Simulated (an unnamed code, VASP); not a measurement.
# Two plane-wave programs on SnSe2

```
Sn Se
1.0
     3.97089    0.00000    0.00000
     0.00000    3.97089    0.00000
     0.00000    0.00000   13.93289
Sn Se
2 4
Direct
  0.00000 0.00000 0.50000
  0.50000 0.50000 0.00000
  0.00000 0.50000 0.88157
  0.00000 0.50000 0.38157
  0.50000 0.00000 0.61843
  0.50000 0.00000 0.11843
```

Alike in both runs: functional PBE; k mesh 6 × 6 × 2; occupations gaussian, width 0.1 eV; no spin polarisation.

The unnamed code relaxed the structure, and its values are those at the end. VASP's run is a single point on that final structure, the one shown.

|  | VASP | unnamed code |
| --- | --- | --- |
| version | VASP 6.6.1 | unnamed code |
| potentials or method | VASP PAW PBE potentials, release 64 (Sn_d, Se), cutoff 520 eV | scalar-relativistic, plane waves, PAW |
| valence electrons in the cell | 52 | 92 |

|  | VASP | unnamed code | unnamed code less VASP |
| --- | --- | --- | --- |
| gap on the k mesh at the Fermi level (eV) | 0.47 | 0.47 | +0.002 |
| least direct gap on the mesh (eV) | 0.71 | 0.71 | +0.003 |
| pressure (GPa) | -0.1 | -0.1 | -0.03 |
| rms of the force components (eV/Å) | 0.009 | 0.003 | -0.0062 |

VASP's potentials hold 52 valence electrons a cell and the unnamed code's 92, so a difference there can come from the potentials and not from the codes.

How long it took:

- unnamed code: 137 s of wall time on 1 thread of an Arm Neoverse N1, started by `dft run input.yaml --threads 1 --pin off --max-ram 2560MiB --backend cpu --events-out ev --progress --plain --runs-dir out`.

Each run was timed once on a host shared with other jobs, which can slow it. The unnamed code's time covers its whole relaxation, of 5 steps. The unnamed code was a development build.
